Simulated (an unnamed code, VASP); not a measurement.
## Two plane-wave programs on LiH5

```
CELL_PARAMETERS angstrom
1.08478 -4.65471 0.00000
1.08478 4.65471 0.00000
0.00000 0.00000 3.61269
ATOMIC_POSITIONS crystal
Li 0.50000 0.50000 0.50000
H 0.75140 0.24860 0.75734
H 0.24860 0.75140 0.24266
H 0.24860 0.75140 0.75734
H 0.75140 0.24860 0.24266
H 0.00000 0.00000 0.00000
```

Alike in both runs: functional PBE; k mesh 18 × 18 × 10; occupations gaussian, width 0.1 eV; no spin polarisation.

The unnamed code relaxed the structure, and its values are those at the end. VASP's run is a single point on that final structure, the one shown.

|  | VASP | unnamed code |
| --- | --- | --- |
| version | VASP 6.6.1 | unnamed code |
| potentials or method | VASP PAW PBE potentials, release 64 (Li_sv, H) | scalar-relativistic, plane waves, PAW |
| plane-wave cutoff (eV) | 750 | 420 |
| valence electrons in the cell | 8 | 8 |

```csv
,VASP,unnamed code,unnamed code less VASP
gap on the k mesh at the Fermi level (eV),none,none,-
pressure (GPa),-0.1,0.0,+0.10
```

A gap of «none» marks a metal or a gap that the smearing closes. The functional is the same, so the differences come from potentials, cutoffs and numerics.

How long it took:

- unnamed code: 96 s of wall time on 1 thread of an Arm Neoverse V2, started by `dft run input.yaml --threads 1 --pin off --max-ram 2048MiB --backend cpu --events-out ev --progress --plain --runs-dir out`.

Each time is that of a single run on a host shared with other jobs, which can slow it. The unnamed code's time covers its whole relaxation, of 9 steps. The unnamed code was a development build.
